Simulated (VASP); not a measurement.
A run of VASP 6.6.1:

Contents of INCAR:

```
SYSTEM = Be2S3
ALGO = Normal ; EDIFF = 1E-6
ENCUT = 600 ; GGA = PE
GGA_COMPAT = .False. ; ISIF = 2
ISMEAR = 0 ; LASPH = .True.
LCHARG = .False. ; LREAL = .False.
LWAVE = .False. ; NBANDS = 19
NELM = 120 ; PREC = Accurate
SIGMA = 0.2
```

Contents of KPOINTS:

```
k-points
0
Gamma
  5 5 5
  0 0 0
```

Contents of POSCAR:

```
Be2S3
1.0
   -2.2348225873      3.3387043211      3.2117759306
    2.2348225873     -3.3387043211      3.2117759306
    2.2348225873      3.3387043211     -3.2117759306
Be S
2 3
Direct
    0.8353366755      0.3353366755      0.5000000000
    0.1646633245      0.6646633245      0.5000000000
    0.2543070555      0.5000000000      0.7543070555
    0.7456929445      0.5000000000      0.2456929445
    0.0000000000      0.0000000000      0.0000000000
```

Potentials or basis: VASP PAW PBE potentials, release 64 (Be, S).

Launch:

```sh
$ cat potpaw_PBE.64/Be/POTCAR potpaw_PBE.64/S/POTCAR > POTCAR
$ mpirun -np 1 vasp_std > vasp.out
```

Hardware: 1 thread of Intel(R) Xeon(R) Processor (Emerald Rapids), on a shared host.

Task: How long does it take, and how much memory?

Result: Run time: 110 s on 1 thread of Intel(R) Xeon(R) Processor (Emerald Rapids), on a shared host, peak memory 0.26 GiB. Counts: scf iterations 13, k points 27.
